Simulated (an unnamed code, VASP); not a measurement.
## Two plane-wave programs on Ba2Br

```
Ba Br
1.0
     2.24328    1.29516    8.36084
    -2.24328    1.29516    8.36084
     0.00000   -2.59031    8.36084
Ba Br
2 1
Direct
  0.75864 0.75864 0.75864
  0.24136 0.24136 0.24136
  0.00000 0.00000 0.00000
```

Alike in both runs: functional PBE; k mesh 6 × 6 × 6; occupations gaussian, width 0.1 eV; no spin polarisation.

The unnamed code relaxed the structure, and its values are those at the end. VASP's run is a single point on that final structure, the one shown.

```csv
,VASP,unnamed code
version,VASP 6.6.1,unnamed code
potentials or method,"VASP PAW PBE potentials, release 64 (Ba_sv, Br)","scalar-relativistic, plane waves, PAW"
plane-wave cutoff (eV),520,420
valence electrons in the cell,27,27
```

VASP gave:

```
gap on the k mesh at the Fermi level (eV) : none
pressure (GPa)                            : 0.2
rms of the force components (eV/Å)        : 0.020
```

**Question.** Estimate the unnamed code's values.

**Answer.** gap on the k mesh at the Fermi level (eV): none; pressure (GPa): 0.0; rms of the force components (eV/Å): 0.004.

A gap of «none» marks a metal or a gap that the smearing closes.

Spin-orbit coupling is off throughout.

Cost of the runs:

|  | unnamed code | VASP |
| --- | --- | --- |
| wall time | 60 s | not given |
| run on | 1 thread | 1 core |
| processor | Intel Xeon Platinum 8259CL (Skylake/Cascade Lake) | Intel Xeon 6975P-C (Granite Rapids) |
| launch command | `dft run input.yaml --threads 1 --pin off --max-ram 2560MiB --backend cpu --events-out ev --progress --plain --runs-dir out` | `mpirun -np 1 vasp_std > vasp.out` |

Each run was timed once on a shared host, so it is rough. The unnamed code's time covers its whole relaxation, of 10 steps. The unnamed code was a development build.
